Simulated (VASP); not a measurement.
Set up this calculation in VASP 6.6.1, as the native input.

```yaml
Task: single point
Functional: PBEsol
Potentials_or_basis: VASP PAW PBE potentials, release 64 (S, W_sv)
Cutoff: 400 eV
k_mesh: 12 × 12 × 1
Occupations: gaussian, width 0.03 eV
Spin: no spin polarisation
Dipole_correction: yes
Further_INCAR_settings: ALGO = Normal; EDIFF = 1e-06; NBANDS = 20; NELMDL = -8
```

The structure of WS2 lies in POSCAR:

```
WS2
1.0
    3.1456658427      0.0000000000      0.0000000000
   -1.5728329213      2.7242265316      0.0000000000
    0.0000000000      0.0000000000     30.0800000023
S W
2 1
Direct
    0.6666666667      0.3333333333      0.2328149300
    0.6666666667      0.3333333333      0.3369988997
    0.3333333333      0.6666666667      0.2849069149
```

These files were run (other wordings do the same):

INCAR

```
PREC = Accurate
ENCUT = 400
EDIFF = 1E-6
ISMEAR = 0
SIGMA = 0.03
LREAL = False
LASPH = True
NELM = 120
ALGO = Normal
ISIF = 2
LWAVE = False
LCHARG = False
LDIPOL = True
IDIPOL = 3
DIPOL = 0.5 0.5 0.285
GGA = PS
NBANDS = 20
GGA_COMPAT = False
NELMDL = -8
```

KPOINTS

```
regular mesh
0
Gamma
  12 12 1
```

Potentials or basis: VASP PAW PBE potentials, release 64 (S, W_sv).

Command:

```sh
$ cat potpaw_PBE.64/S/POTCAR potpaw_PBE.64/W_sv/POTCAR > POTCAR
$ mpirun -np 1 vasp_std > vasp.out
```

It gave:

The largest force is 0.021 eV/Å and the band gap on the k mesh is 1.94 eV.

Caveat: the PAW data sets were made with another functional, which shifts forces and pressure a little; spin-orbit coupling is left out, which moves the levels of the heavy elements.

Run time: 97 s on 1 thread of Intel Xeon 8481C, on a shared host, peak memory 0.34 GiB.
